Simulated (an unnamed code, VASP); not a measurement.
# Two plane-wave programs on C

```
C
1.0
     0.00000    1.76560    1.72358
     1.76560    0.00000    1.72358
     1.76560    1.76560    0.00000
C
2
Direct
  0.50000 0.50000 0.50000
  0.75000 0.75000 0.75000
```

Alike in both runs: task single point; functional LDA; k mesh 12 × 12 × 12; occupations gaussian, width 0.05 eV; no spin polarisation.

|  | VASP | unnamed code |
| --- | --- | --- |
| version | VASP 6.6.1 | unnamed code |
| potentials or method | VASP PAW LDA potentials, release 64 (C), cutoff 520 eV | scalar-relativistic, plane waves, PAW |
| valence electrons in the cell | 8 | 8 |

The unnamed code gave:

* gap on the k mesh at the Fermi level (eV): 3.64
* least direct gap on the mesh (eV): 5.25
* pressure (GPa): 11.9
* traceless stress, the component that is largest in VASP (GPa): 15.35

**Question.** What did VASP give for the same quantities?

**Answer.** gap on the k mesh at the Fermi level (eV): 3.63; least direct gap on the mesh (eV): 5.26; pressure (GPa): 13.8; traceless stress, the component that is largest in VASP (GPa): 15.33.

LDA's correlation is that of Perdew and Zunger in VASP and of Perdew and Wang (1992) in the unnamed code.

How long it took:

- unnamed code: 1.1 s of wall time on 1 thread of an Arm Neoverse V2, started by `dft run input.yaml --threads 1 --pin off --max-ram 2048MiB --backend cpu --events-out ev --progress --plain --runs-dir out`.

Each run was timed once on a shared host, so it is rough. A run may also have computed things that aren't shown. The unnamed code was a development build. These times show the scale of the cost.
